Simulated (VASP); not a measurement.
A run of VASP 6.6.1 is set up as follows.

The input INCAR:

```
  PREC = Accurate
  ENCUT = 600
  EDIFF = 1E-6
  ISMEAR = 0
  SIGMA = 0.1
  LREAL = False
  LASPH = True
  NELM = 60
  ALGO = Fast
  ISIF = 3
  LWAVE = False
  LCHARG = False
  GGA = PE
  IBRION = 2
  NSW = 100
  EDIFFG = -0.01
```

KPOINTS

```
regular mesh
0
Gamma
  12 12 4
```

Contents of POSCAR:

```
InGa3As2
1.0
    3.2944793102      0.0000000000      0.0000000000
    0.0000000000      3.2944793102      0.0000000000
    0.0000000000      0.0000000000     11.5530571506
In Ga As
1 3 2
Direct
    0.0000000000      0.0000000000      0.0000000000
    0.5000000000      0.5000000000      0.1930966819
    0.5000000000      0.5000000000      0.5000000000
    0.5000000000      0.5000000000      0.8069033181
    0.0000000000      0.0000000000      0.3286023242
    0.0000000000      0.0000000000      0.6713976758
```

Potentials or basis: VASP PAW PBE potentials, release 64 (In_d, Ga_d, As).

Launch:

```sh
$ cat potpaw_PBE.64/In_d/POTCAR potpaw_PBE.64/Ga_d/POTCAR potpaw_PBE.64/As/POTCAR > POTCAR
$ mpirun -np 1 vasp_std > vasp.out
```

**Question.** Estimate the band gap on the k mesh.

**Answer.** Zero (bands 31 and 32 overlap by 3.17 eV).

**Question.** What does it give for the relaxed volume?

**Answer.** 20.89 Å³/atom.

**Question.** What does it give for the relaxed cell?

**Answer.** a = 3.330 Å, b = 3.330 Å, c = 11.305 Å, α = 90.00°, β = 90.00°, γ = 90.00°.

**Question.** Estimate the space group after relaxing (to 0.1 Å).

**Answer.** P4/mmm (No. 123).

Forces in eV/Å, atoms in the order of the input:
```
In   0.000  0.000  0.000
Ga   0.000  0.000 -0.004
Ga   0.000  0.000  0.000
Ga   0.000  0.000  0.004
As   0.000  0.000  0.001
As   0.000  0.000 -0.001
```

Caveat: spin-orbit coupling is left out, which moves the levels of the heavy elements.

Time and hardware: the PBE cell relaxation behind this (6 atoms in its input) took 60 min of wall time on one MPI rank of Intel Xeon 6975P-C (Granite Rapids). The host was shared with other jobs.
